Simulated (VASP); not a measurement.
Write the native input for VASP 6.6.1 that does the following.

| Quantity | Value |
| --- | --- |
| Task | relaxation of cell and atoms |
| Functional | LDA |
| Potentials or basis | VASP PAW LDA potentials, release 64 (Ni) |
| Cutoff | 600 eV |
| k mesh | 14 × 14 × 14 |
| Occupations | fermi-dirac, width 0.1 eV |
| Spin | no spin polarisation |
| Dipole correction | no |
| Further INCAR settings | ALGO = Normal; EDIFF = 1e-06; IBRION = 2; EDIFFG = -0.01; NSW = 80; ISIF = 3 |

The structure of Ni lies in POSCAR:

```
Ni
1.0
    2.2775907947      0.0000000000      0.0000000000
    0.0000000000      2.2775907947      0.0000000000
    0.0000000000      0.0000000000      2.2775907947
Ni
1
Direct
    0.0000000000      0.0000000000      0.0000000000
```

One way to write it, as run:

INCAR

```
SYSTEM = Ni
ALGO     = Normal         ! electronic algorithm
EDIFF    = 1E-6           ! SCF threshold, eV
EDIFFG   = -0.01          ! ionic threshold
ENCUT    = 600            ! plane-wave cutoff, eV
IBRION   = 2              ! ionic algorithm
ISIF     = 3              ! what is computed and relaxed
ISMEAR   = -1             ! smearing method
LASPH    = .TRUE.         ! aspherical terms in the spheres
LCHARG   = .FALSE.        ! write CHGCAR
LREAL    = .FALSE.        ! projectors in reciprocal space
LWAVE    = .FALSE.        ! write WAVECAR
NELM     = 60             ! most SCF steps
NSW      = 80             ! ionic steps
PREC     = Accurate       ! precision mode
SIGMA    = 0.1            ! smearing width, eV
```

KPOINTS

```
k-points
0
G
  14 14 14
  0 0 0
```

Potentials or basis: VASP PAW LDA potentials, release 64 (Ni).

The run is started by

```sh
$ cat potpaw_LDA.64/Ni/POTCAR > POTCAR
$ mpirun -np 1 vasp_std > vasp.out
```

Results of the run:

The relaxed volume is 11.51 Å³/atom. The relaxed cell is a = 2.258 Å, b = 2.258 Å, c = 2.258 Å, α = 90.00°, β = 90.00°, γ = 90.00°, the space group after relaxing (to 0.05 Å) is Pm-3m (No. 221) and the energy gained by relaxing is 4.4 meV/atom. The ionic steps are 3 and the pressure after relaxing is 0.0 GPa. The band gap on the k mesh is zero (band 5 reaches 9.18 eV, above the bottom of band 6 at 7.74 eV).

Caveat: the run has no spin polarisation.

It took 9.2 s on 1 thread of Intel(R) Xeon(R) 6975P-C (Granite Rapids), on a shared host, peak memory 0.13 GiB.
